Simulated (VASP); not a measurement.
# SnO2 (P1) in VASP: single point with PBE

Aim: the single point of SnO2 with PBE.

Everything below comes from runs of VASP 6.6.1. Logs are shortened: lines on timing, memory, paths and dates and some standing lists are left out, and cuts for length are marked.

### Step 1. The cell of the first run

The typed cell holds 6 atoms: a = 4.864 Å, b = 4.860 Å, c = 3.195 Å, α = 90.03°, β = 88.56°, γ = 90.86°.

### Step 2. Single point, PBE (atoms moved at random and the cell strained at random)

File INCAR:

```
SYSTEM = SnO2
  PREC = Accurate
  ENCUT = 520
  EDIFF = 1E-6
  ISMEAR = 0
  SIGMA = 0.05
  LREAL = .False.
  LASPH = .True.
  NELM = 80
  ALGO = Normal
  ISIF = 2
  LWAVE = .False.
  LCHARG = .False.
  GGA = PE
  NBANDS = 35
```

File KPOINTS:

```
Automatic mesh
0
Gamma
  6 6 8
  0 0 0
```

File POSCAR:

```
SnO2
1.0
    4.8636585615     -0.0366023127      0.0605916755
   -0.0366023127      4.8601380867     -0.0008806703
    0.0406394543     -0.0005906745      3.1950529420
Sn O
2 4
Direct
    0.0057351570     -0.0072379075     -0.0185782310
    0.4993962583      0.5028178949      0.5040317494
    0.2976937016      0.3010083640      0.0075900362
    0.1956026841      0.8152357651      0.5254511544
    0.7001178168      0.6853023768     -0.0188685141
    0.8014543821      0.2028735066      0.5003738051
```

Potentials or basis: VASP PAW PBE potentials, release 64 (Sn_d, O).

Command:

```sh
> cat potpaw_PBE.64/Sn_d/POTCAR potpaw_PBE.64/O/POTCAR > POTCAR
> mpirun -np 1 vasp_std > vasp.out
```

OUTCAR:

```text
SYSTEM = SnO2
   PREC = Accurate
   ENCUT = 520
   EDIFF = 1E-6
   ISMEAR = 0
   LREAL = .False.
   LASPH = .True.
   NELM = 80
   ISIF = 2
   GGA = PE

 ion  position               nearest neighbor table
   1  0.006  0.993  0.981-   4 1.92   3 2.05   5 2.09   6 2.12   4 2.17   6 2.17   2 3.71   2 3.73
                             2 3.75
   2  0.499  0.503  0.504-   5 2.03   6 2.09   3 2.10   5 2.10   3 2.12   4 2.13   1 3.71   1 3.73
                             1 3.75
   3  0.298  0.301  0.008-   1 2.05   2 2.10   2 2.12
   4  0.196  0.815  0.525-   1 1.92   2 2.13   1 2.17
   5  0.700  0.685  0.981-   2 2.03   1 2.09   2 2.10
   6  0.801  0.203  0.500-   2 2.09   1 2.12   1 2.17

  LATTYP: Found a triclinic cell.
 ALAT       =     4.8641736897
 B/A-ratio  =     0.6569073488
 C/A-ratio  =     0.9991986929
 COS(alpha) =     0.0004618160
 COS(beta)  =     0.0150570363
 COS(gamma) =     0.0251742259

  Lattice vectors:

 A1 = (   4.8636585615,  -0.0366023127,   0.0605916755)
 A2 = (   0.0406394543,  -0.0005906745,   3.1950529420)
 A3 = (   0.0366023127,  -4.8601380867,   0.0008806703)

Analysis of symmetry for initial positions (statically):
=====================================================================
 Subroutine PRICEL returns:
 Original cell was already a primitive cell.

 Routine SETGRP: Setting up the symmetry group for a
 triclinic supercell.

 Subroutine GETGRP returns: Found  1 space group operations
 (whereof  1 operations were pure point group operations)
 out of a pool of  2 trial point group operations.

The static configuration has the point symmetry C_1 .

Analysis of symmetry for dynamics (positions and initial velocities):
=====================================================================
 Subroutine PRICEL returns:
 Original cell was already a primitive cell.

 Routine SETGRP: Setting up the symmetry group for a
 triclinic supercell.

 Subroutine GETGRP returns: Found  1 space group operations
 (whereof  1 operations were pure point group operations)
 out of a pool of  2 trial point group operations.

The dynamic configuration has the point symmetry C_1 .

 Subroutine INISYM returns: Found  1 space group operations
 (whereof  1 operations are pure point group operations),
 and found     1 'primitive' translations

[... 100 lines left out ...]
   ENCUT  =  520.0 eV  38.22 Ry    6.18 a.u.   9.04  9.04  5.94*2*pi/ulx,y,z
   NELM   =     80;   NELMIN=  2; NELMDL= -5     # of ELM steps
   EDIFF  = 0.1E-05   stopping-criterion for ELM
   LREAL  =      F    real-space projection
   EDIFFG = 0.1E-04   stopping-criterion for IOM
   NSW    =      0    number of steps for IOM
   IBRION =     -1    ionic relax: 0-MD 1-quasi-New 2-CG
   NFREE  =      0    steps in history (QN), initial steepest desc. (CG)
   ISIF   =      2    stress and relaxation
   ISYM   =      2    0-nonsym 1-usesym 2-fastsym
   POTIM  = 0.5000    time-step for ionic-motion
   TEBEG  =    0.0;   TEEND  =   0.0 temperature during run
   PSTRESS=    0.0 pullay stress
   NELECT =      52.0000    total number of electrons
   NUPDOWN=      -1.0000    fix difference up-down
   EMIN   =  10.00;   EMAX   =-10.00  energy-range for DOS
   EFERMI =   0.00;   METHOD = LEGACY
   ISMEAR =     0;   SIGMA  =   0.05  broadening in eV -4-tet -1-fermi 0-gaus
   EFERMI_NEDOS =   21; number of points for ismear=-14 and -15
   IALGO  =     38    algorithm
   IMIX   =      4    mixing-type and parameters
     AMIX     =   0.40;   BMIX     =  1.00
     AMIX_MAG =   1.60;   BMIX_MAG =  1.00
  volume/ion in A,a.u.               =      12.58        84.93
  Fermi-wavevector in a.u.,A,eV,Ry     =   1.445697  2.731971 28.436705  2.090039
  Thomas-Fermi vector in A             =   2.563849
   LORBIT       =      0    0 simple, 1 ext, 2 COOP (PROOUT), +10 PAW based schemes
   GGA     = PE    functional components
   LHFCALC =     F    Hartree Fock is set to
   AEXX    =    0.0000 exact exchange contribution
   IVDW    =     0    specifies the selected vdW correction
   LEPSILON=     F    determine dielectric tensor
   LRPA    =     F    only Hartree local field effects (RPA)
 non-spin polarized calculation
 Gauss-broadening in eV      SIGMA  =   0.05
  energy-cutoff  :      520.00
  volume of cell :       75.51
 maximum number of plane-waves:      2053
   NGX = 19   NGY = 19   NGZ = 11

 number of electron      52.0000010 magnetization

 Free energy of the ion-electron system (eV)
  ---------------------------------------------------
  ext. energy  EPLUGINS =         0.00000000
  ---------------------------------------------------
  free energy    TOTEN  =       -36.96713647 eV

  energy without entropy =      -36.96713647  energy(sigma->0) =      -36.96713647

 E-fermi :   5.9058     XC(G=0): -10.9647

 val. band max:        5.6043366131   @ k =   0.0000   0.0000   0.0000
 cond. band min:       6.1948742043   @ k =   0.0000   0.0000   0.0000
 fundamental gap:      0.5905375911
 Fermi energy:         5.9058389912

 k-point     1 :       0.0000    0.0000    0.0000
  band No.  band energies     occupation
      1     -15.5933      2.00000
      2     -14.9568      2.00000
      3     -14.7053      2.00000
      4     -14.7031      2.00000
      5     -14.6770      2.00000
      6     -14.5778      2.00000
[... 901 lines left out ...]
     34      17.5142      0.00000
     35      17.8148      0.00000

 [... further k-points ...]

------------------------ aborting loop because EDIFF is reached ----------------------------------------

  FORCE on cell =-STRESS in cart. coord.  units (eV):
  Direction    XX          YY          ZZ          XY          YZ          ZX
  --------------------------------------------------------------------------------------
  -------------------------------------------------------------------------------------
  Total        0.4077912      0.3454732      2.9263234      0.8928789      1.4904278     -1.7038045
  in kB        8.6527099      7.3304160     62.0921364     18.9455331     31.6246121    -36.1521415
  external PRESSURE =      26.0250875 kB  Pullay stress =       0.0000000 kB

 VOLUME and BASIS-vectors are now :
 -----------------------------------------------------------------------------
  energy-cutoff  :      520.00
  volume of cell :       75.51
      direct lattice vectors                 reciprocal lattice vectors
     4.863658562 -0.036602313  0.060591675     0.205650774  0.001548308 -0.002615487
    -0.036602313  4.860138087 -0.000880670     0.001548308  0.205767135  0.000018347
     0.040639454 -0.000590674  3.195052942    -0.003899579  0.000027354  0.313033465

 POSITION                                       TOTAL-FORCE (eV/Angst)
 -----------------------------------------------------------------------------------
      0.03144      4.82417      3.13517        -1.782566      1.658768      2.226935
      2.43097      2.42519      1.64022        -0.315391     -0.748467     -0.556480
      1.43717      1.45204      0.04202         0.631607      0.847578      0.070639
      0.94286      3.95469      1.68998         1.032361     -1.183522     -2.257039
      3.41992      3.30446      3.17658        -0.118839      0.332883      0.851754
      3.91091      0.95636      1.64710         0.552827     -0.907241     -0.335810
 -----------------------------------------------------------------------------------
    total drift:                                0.000024     -0.001098     -0.000051

  FREE ENERGIE OF THE ION-ELECTRON SYSTEM (eV)
  ---------------------------------------------------
  free  energy   TOTEN  =       -36.9671364665 eV

  energy  without entropy=      -36.9671364665  energy(sigma->0) =      -36.96713647
```

stdout:

```text
POSCAR found type information on POSCAR SnO
 POSCAR found :  2 types and       6 ions
 scaLAPACK will be used
 LDA part: xc-table for (Slater+PW92), standard interpolation
 POSCAR, INCAR and KPOINTS ok, starting setup
 FFT: planning ... GRIDC
 FFT: planning ... GRID_SOFT
 FFT: planning ... GRID
 WAVECAR not read
 entering main loop
```

It took 3.1 min on 1 thread of Intel Xeon Platinum 8488C (Sapphire Rapids), shared host; peak memory 0.39 GiB.

Results:

* Free energy: -36.9671 eV
* Pressure: 2.6 GPa
* Largest force: 3.300 eV/Å
* Band gap on the k mesh: 0.59 eV

Forces in eV/Å, atoms in the order of the input:
```
Sn  -1.783  1.659  2.227
Sn  -0.315 -0.748 -0.556
O    0.632  0.848  0.071
O    1.032 -1.184 -2.257
O   -0.119  0.333  0.852
O    0.553 -0.907 -0.336
```

Caveat: the cell differs from its parent crystal (atoms moved at random and the cell strained at random); the stress differs along the axes, from 1 to 6 GPa; semilocal functionals underestimate gaps, and a narrow one can read as zero; spin-orbit coupling is left out, which moves the levels of the heavy elements; forces of over 1 eV/Å act on the atoms, so gaps and moduli don't describe the material at rest.
